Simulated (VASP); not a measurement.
A run of VASP 6.6.1:

The input INCAR:

```
PREC     = Accurate       # precision mode
ENCUT    = 520            # plane-wave cutoff, eV
EDIFF    = 1E-6           # SCF threshold, eV
ISMEAR   = -1             # smearing method
SIGMA    = 0.1            # smearing width, eV
LREAL    = F              # projectors in reciprocal space
LASPH    = T              # aspherical terms in the spheres
NELM     = 80             # most SCF steps
ALGO     = Normal         # electronic algorithm
ISIF     = 2              # what is computed and relaxed
LWAVE    = F              # write WAVECAR
LCHARG   = F              # write CHGCAR
LDIPOL   = T            
IDIPOL   = 3            
DIPOL    = 0.5 0.5 0.500
GGA      = PE             # functional
NBANDS   = 51             # bands
```

File KPOINTS:

```
regular mesh
0
Gamma
  13 13 1
```

Contents of POSCAR:

```
W
1.0
    2.7570193923      0.0000000000      0.0000000000
   -0.9190064641      2.5993428109      0.0000000000
    0.0000000000      0.0000000000     27.2555000000
W
6
Direct
    0.2500000000      0.2500000000      0.2935190230
    0.7500000000      0.7500000000      0.3761114138
    0.2500000000      0.2500000000      0.4587038046
    0.7500000000      0.7500000000      0.5412961954
    0.2500000000      0.2500000000      0.6238885862
    0.7500000000      0.7500000000      0.7064809770
```

Potentials or basis: VASP PAW PBE potentials, release 64 (W_sv).

Command:

```console
$ cat potpaw_PBE.64/W_sv/POTCAR > POTCAR
$ mpirun -np 1 vasp_std > vasp.out
```

Hardware: 1 thread of AMD EPYC 7R13 Processor (Zen 3) (shared host).

**Question.** How long does it take, and how much memory?

**Answer.** Run time: 12 min on 1 thread of AMD EPYC 7R13 Processor (Zen 3) (shared host), peak memory 0.51 GiB. Counts: scf iterations 28, k points 49.
